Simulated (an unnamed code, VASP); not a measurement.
One calculation of Ta2N, two programs

```
Ta N
1.0
     3.07086    0.00000    0.00000
    -1.53543    2.65944    0.00000
     0.00000    0.00000   22.21404
Ta N
4 2
Direct
  0.33333 0.66667 0.30868
  0.66667 0.33333 0.20257
  0.33333 0.66667 0.58810
  0.66667 0.33333 0.48199
  0.00000 0.00000 0.25563
  0.00000 0.00000 0.53505
```

Alike in both runs: task single point; functional PBE; dispersion D3(BJ); k mesh 12 × 12 × 1; occupations gaussian, width 0.1 eV; no spin polarisation.

|  | VASP | unnamed code |
| --- | --- | --- |
| version | VASP 6.6.1 | unnamed code |
| potentials or method | VASP PAW PBE potentials, release 64 (Ta_pv, N) | scalar-relativistic, plane waves, PAW |
| plane-wave cutoff (eV) | 520 | 420 |
| valence electrons in the cell | 54 | 62 |

```csv
,VASP,unnamed code,unnamed code less VASP
gap on the k mesh at the Fermi level (eV),none,none,-
rms of the force components (eV/Å),0.511,0.495,-0.0161
```

A gap of «none» marks a metal or a gap that the smearing closes. VASP's potentials hold 54 valence electrons a cell and the unnamed code's 62, so a difference there can come from the potentials and not from the codes.

Spin-orbit coupling is off throughout.

Time and hardware:

|  | VASP | unnamed code |
| --- | --- | --- |
| wall time | not given | 11 s |
| run on | 1 core | 1 thread |
| processor | Intel Xeon 8259CL | Arm Neoverse V2 |
| launch command | `mpirun -np 1 vasp_std > vasp.out` | `dft run input.yaml --threads 1 --pin off --max-ram 3072MiB --backend cpu --events-out ev --progress --plain --runs-dir out` |

Each run was timed once on a host shared with other jobs, which can slow it. A time includes anything else that the run computed. The unnamed code was a development build. These times show the scale of the cost.
